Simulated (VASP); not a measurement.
# CsRe3 (Fm-3m) in VASP: notebook, part 2 of 2

VASP 6.6.1. The steps go on from the part before.

## Step 4: Single point, PBE+D3(BJ)

The input, INCAR:

```
SYSTEM = CsRe3
ALGO = Normal ; EDIFF = 1E-6
ENCUT = 600 ; GGA = PE
GGA_COMPAT = .FALSE. ; ISIF = 2
ISMEAR = 0 ; IVDW = 12
LASPH = .TRUE. ; LCHARG = .TRUE.
LELF = .TRUE. ; LREAL = .FALSE.
LVHAR = .TRUE. ; LWAVE = .FALSE.
NBANDS = 23 ; NELM = 120
PREC = Accurate ; SIGMA = 0.1
```

The input, KPOINTS:

```
k-points
0
G
  6 6 6
  0 0 0
```

The input, POSCAR:

```
CsRe3
1.0
    0.0000000000      3.2549069757      3.2549069757
    3.2549069757      0.0000000000      3.2549069757
    3.2549069757      3.2549069757      0.0000000000
Cs Re
1 3
Direct
    0.0000000000      0.0000000000      0.0000000000
    0.5000000000      0.5000000000      0.5000000000
    0.2500000000      0.2500000000      0.2500000000
    0.7500000000      0.7500000000      0.7500000000
```

Potentials or basis: VASP PAW PBE potentials, release 64 (Cs_sv, Re).

Command:

```
cat potpaw_PBE.64/Cs_sv/POTCAR potpaw_PBE.64/Re/POTCAR > POTCAR
mpirun -np 1 vasp_std > vasp.out
```

OUTCAR:

```text
SYSTEM = CsRe3
   EDIFF = 1E-6
   ENCUT = 600
   GGA = PE
   ISIF = 2
   ISMEAR = 0
   IVDW = 12
   LASPH = .TRUE.
   LREAL = .FALSE.
   NELM = 120
   PREC = Accurate
 IVDW          = 12

 ion  position               nearest neighbor table
   1  0.000  0.000  0.000-   3 2.82   4 2.82   4 2.82   4 2.82   4 2.82   3 2.82   3 2.82   3 2.82
                             2 3.25   2 3.25   2 3.25   2 3.25   2 3.25   2 3.25
   2  0.500  0.500  0.500-   3 2.82   4 2.82   3 2.82   3 2.82   3 2.82   4 2.82   4 2.82   4 2.82
[... 616 lines left out ...]
  --------------------------------------------------------------------------------------
  -------------------------------------------------------------------------------------
  Total       1.26893     1.26893     1.26893    -0.00000    -0.00000     0.00000
  in kB      29.47830    29.47830    29.47830    -0.00000    -0.00000     0.00000
  external pressure =       29.48 kB  Pullay stress =        0.00 kB

 VOLUME and BASIS-vectors are now :
 -----------------------------------------------------------------------------
  energy-cutoff  :      600.00
  volume of cell :       68.97
      direct lattice vectors                 reciprocal lattice vectors
     0.000000000  3.254906976  3.254906976    -0.153614221  0.153614221  0.153614221
     3.254906976  0.000000000  3.254906976     0.153614221 -0.153614221  0.153614221
     3.254906976  3.254906976  0.000000000     0.153614221  0.153614221 -0.153614221

 POSITION                                       TOTAL-FORCE (eV/Angst)
 -----------------------------------------------------------------------------------
      0.00000      0.00000      0.00000         0.000000     -0.000000      0.000000
      3.25491      3.25491      3.25491         0.000000     -0.000000      0.000000
      1.62745      1.62745      1.62745        -0.000000     -0.000000     -0.000000
      4.88236      4.88236      4.88236         0.000000      0.000000     -0.000000
 -----------------------------------------------------------------------------------
    total drift:                               -0.000000      0.000000      0.000000

  FREE ENERGIE OF THE ION-ELECTRON SYSTEM (eV)
  ---------------------------------------------------
  free  energy   TOTEN  =       -31.6843430982 eV

  energy  without entropy=      -31.6685813768  energy(sigma->0) =      -31.67646224
```

It took 51 s on 1 thread of Intel Xeon 8481C, shared host; peak memory 0.25 GiB.

What came out:

- Free energy: -31.6843 eV
- Pressure: 2.9 GPa
- Band gap on the k mesh: zero (bands 15 and 16 overlap by 1.47 eV)
- Dispersion energy per atom: -0.567 eV

Caveat: spin-orbit coupling is left out, which moves the levels of the heavy elements.

## Step 5: Single point, PBE+D3(BJ)

This run uses another cell than the first one, of 17.50 Å³/atom.

The input, INCAR:

```
SYSTEM = CsRe3
ALGO = Normal
EDIFF = 1E-6
ENCUT = 600
GGA = PE
GGA_COMPAT = .False.
ISIF = 2
ISMEAR = 0
IVDW = 12
LASPH = .True.
LCHARG = .True.
LELF = .True.
LREAL = .False.
LVHAR = .True.
LWAVE = .False.
NBANDS = 23
NELM = 120
PREC = Accurate
SIGMA = 0.1
```

The input, KPOINTS:

```
k-points
0
Gamma
  6 6 6
  0 0 0
```

The input, POSCAR:

```
CsRe3
1.0
    0.0000000000      3.2711008093      3.2711008093
    3.2711008093      0.0000000000      3.2711008093
    3.2711008093      3.2711008093      0.0000000000
Cs Re
1 3
Direct
    0.0000000000      0.0000000000      0.0000000000
    0.5000000000      0.5000000000      0.5000000000
    0.2500000000      0.2500000000      0.2500000000
    0.7500000000      0.7500000000      0.7500000000
```

Command:

```
cat potpaw_PBE.64/Cs_sv/POTCAR potpaw_PBE.64/Re/POTCAR > POTCAR
mpirun -np 1 vasp_std > vasp.out
```

Run time: 55 s. Hardware: 1 thread of Intel Xeon 8481C, shared host; peak memory 0.26 GiB.

It converged, with:

| Item | Value |
| --- | --- |
| Free energy | -31.6931 eV |
| Pressure | -0.2 GPa |
| Band gap on the k mesh | zero (bands 15 and 16 overlap by 1.47 eV) |
| Dispersion energy per atom | -0.558 eV |

Levels at points of the mesh, in eV from the Fermi level:
```csv
k point,band 12,band 13,band 14,band 15,band 16,band 17,band 18,band 19
"(0.00, 0.00, 0.00)",-0.55,-0.55,-0.49,-0.49,-0.49,1.07,1.07,1.38
"(0.50, 0.00, 0.00)",-2.07,-2.07,-1.15,-1.15,-0.92,0.85,0.85,2.46
"(0.50, 0.50, 0.00)",-1.33,-1.33,-0.90,-0.07,0.55,0.83,0.83,1.27
```

Caveat: spin-orbit coupling is left out, which moves the levels of the heavy elements.

## Step 6: Single point, PBE+D3(BJ)

This run uses another cell than the first one, of 16.98 Å³/atom.

The input, INCAR:

```
SYSTEM = CsRe3
PREC = Accurate
ENCUT = 600
EDIFF = 1E-6
ISMEAR = 0
SIGMA = 0.1
LREAL = .FALSE.
LASPH = .TRUE.
NELM = 120
ALGO = Normal
ISIF = 2
LWAVE = .FALSE.
LCHARG = .TRUE.
GGA = PE
IVDW = 12
LELF = .TRUE.
LVHAR = .TRUE.
NBANDS = 23
GGA_COMPAT = .FALSE.
```

The input, KPOINTS:

```
Automatic mesh
0
G
  6 6 6
  0 0 0
```

The input, POSCAR:

```
CsRe3
1.0
    0.0000000000      3.2385503832      3.2385503832
    3.2385503832      0.0000000000      3.2385503832
    3.2385503832      3.2385503832      0.0000000000
Cs Re
1 3
Direct
    0.0000000000      0.0000000000      0.0000000000
    0.5000000000      0.5000000000      0.5000000000
    0.2500000000      0.2500000000      0.2500000000
    0.7500000000      0.7500000000      0.7500000000
```

Potentials or basis: VASP PAW PBE potentials, release 64 (Cs_sv, Re).

Command:

```
cat potpaw_PBE.64/Cs_sv/POTCAR potpaw_PBE.64/Re/POTCAR > POTCAR
mpirun -np 1 vasp_std > vasp.out
```

OUTCAR:

```text
SYSTEM = CsRe3
   PREC = Accurate
   ENCUT = 600
   EDIFF = 1E-6
   ISMEAR = 0
   LREAL = .FALSE.
   LASPH = .TRUE.
   NELM = 120
   ISIF = 2
   GGA = PE
   IVDW = 12
 IVDW          = 12

 ion  position               nearest neighbor table
   1  0.000  0.000  0.000-   3 2.80   4 2.80   4 2.80   4 2.80   4 2.80   3 2.80   3 2.80   3 2.80
                             2 3.24   2 3.24   2 3.24   2 3.24   2 3.24   2 3.24
   2  0.500  0.500  0.500-   3 2.80   4 2.80   3 2.80   3 2.80   3 2.80   4 2.80   4 2.80   4 2.80
                             1 3.24   1 3.24   1 3.24   1 3.24   1 3.24   1 3.24
   3  0.250  0.250  0.250-   1 2.80   2 2.80   1 2.80   1 2.80   1 2.80   2 2.80   2 2.80   2 2.80
                             4 3.24   4 3.24   4 3.24   4 3.24   4 3.24   4 3.24
   4  0.750  0.750  0.750-   1 2.80   2 2.80   2 2.80   2 2.80   2 2.80   1 2.80   1 2.80   1 2.80
                             3 3.24   3 3.24   3 3.24   3 3.24   3 3.24   3 3.24

  LATTYP: Found a face centered cubic cell.
 ALAT       =     6.4771007664

  Lattice vectors:

 A1 = (   0.0000000000,   3.2385503832,   3.2385503832)
 A2 = (   3.2385503832,   0.0000000000,   3.2385503832)
 A3 = (   3.2385503832,   3.2385503832,   0.0000000000)

Analysis of symmetry for initial positions (statically):
[... 172 lines left out ...]
 cond. band min:       7.7247146600   @ k =  -0.3333   0.3333   0.0000
 fundamental gap:      0.0528983919
 Fermi energy:         7.6874440077

 k-point     1 :       0.0000    0.0000    0.0000
  band No.  band energies     occupation
      1     -14.9675      2.00000
      2      -2.7097      2.00000
      3      -2.7097      2.00000
      4      -2.7097      2.00000
      5       1.1508      2.00000
      6       2.3416      2.00000
[... 405 lines left out ...]
     22      11.5003      0.00000
     23      12.0999      0.00000

------------------------ aborting loop because EDIFF is reached ----------------------------------------

 Edisp (eV)   -2.30271

 E8    (eV) :    -1.2153

  FORCE on cell =-STRESS in cart. coord.  units (eV):
  Direction    XX          YY          ZZ          XY          YZ          ZX
  --------------------------------------------------------------------------------------
  -------------------------------------------------------------------------------------
  Total       2.70594     2.70594     2.70594    -0.00000     0.00000    -0.00000
  in kB      63.81856    63.81856    63.81856    -0.00000     0.00000    -0.00000
  external pressure =       63.82 kB  Pullay stress =        0.00 kB

 VOLUME and BASIS-vectors are now :
 -----------------------------------------------------------------------------
  energy-cutoff  :      600.00
  volume of cell :       67.93
      direct lattice vectors                 reciprocal lattice vectors
     0.000000000  3.238550383  3.238550383    -0.154390064  0.154390064  0.154390064
     3.238550383  0.000000000  3.238550383     0.154390064 -0.154390064  0.154390064
     3.238550383  3.238550383  0.000000000     0.154390064  0.154390064 -0.154390064

 POSITION                                       TOTAL-FORCE (eV/Angst)
 -----------------------------------------------------------------------------------
      0.00000      0.00000      0.00000        -0.000000     -0.000000      0.000000
      3.23855      3.23855      3.23855        -0.000000     -0.000000      0.000000
      1.61928      1.61928      1.61928         0.000000     -0.000000      0.000000
      4.85783      4.85783      4.85783         0.000000      0.000000     -0.000000
 -----------------------------------------------------------------------------------
    total drift:                               -0.000000      0.000000      0.000000

  FREE ENERGIE OF THE ION-ELECTRON SYSTEM (eV)
  ---------------------------------------------------
  free  energy   TOTEN  =       -31.6543047236 eV

  energy  without entropy=      -31.6386621567  energy(sigma->0) =      -31.64648344
```

It took 58 s on 1 thread of Intel Xeon 8481C, shared host; peak memory 0.26 GiB.

Results:

```yaml
Free_energy: -31.6543 eV
Pressure: 6.4 GPa
Band_gap_on_the_k_mesh: zero (bands 15 and 16 overlap by 1.47 eV)
Dispersion_energy_per_atom: -0.576 eV
```

Levels at points of the mesh, in eV from the Fermi level:
| k point | band 13 | band 14 | band 15 | band 16 | band 17 | band 18 |
| --- | --- | --- | --- | --- | --- | --- |
| (0.00, 0.00, 0.00) | -0.54 | -0.52 | -0.52 | -0.52 | 1.11 | 1.11 |
| (0.50, 0.00, 0.00) | -2.13 | -1.18 | -1.18 | -0.93 | 0.87 | 0.87 |
| (0.50, 0.50, 0.00) | -1.40 | -0.85 | -0.09 | 0.57 | 0.83 | 0.83 |

Caveat: the cell stands under pressure; spin-orbit coupling is left out, which moves the levels of the heavy elements.

## Step 7: The runs side by side

```tsv
task	cell	k mesh	gap on the mesh (eV)	pressure (GPa)
single point	a = 4.602 Å, angles 60.0°, 4 atoms	4 × 4 × 4	none	3.0
relaxation of cell and atoms	relaxed from a = 6.109 Å, angles 60.0°, 4 atoms	4 × 4 × 4	none	-0.1
single point	a = 4.603 Å, angles 60.0°, 4 atoms	6 × 6 × 6	none	2.9
single point	a = 4.626 Å, angles 60.0°, 4 atoms	6 × 6 × 6	none	-0.2
single point	a = 4.580 Å, angles 60.0°, 4 atoms	6 × 6 × 6	none	6.4
```

Alike in all rows: level PBE+D3(BJ); potentials or basis VASP PAW PBE potentials, release 64 (Cs_sv, Re); no spin polarisation; cutoff (eV) 600; smearing gaussian 0.1 eV.

Caveats: some runs use coarse meshes; spin-orbit coupling is left out, which moves the levels of the heavy elements; the volume moved by over 15 % at a fixed basis, so the end points are rough (at least some runs); the cell stands under pressure (at least some runs).

Absolute energies hang on the potentials; compare differences alone.

The gap in the log of VASP goes by the Fermi energy; the results here count the filled bands.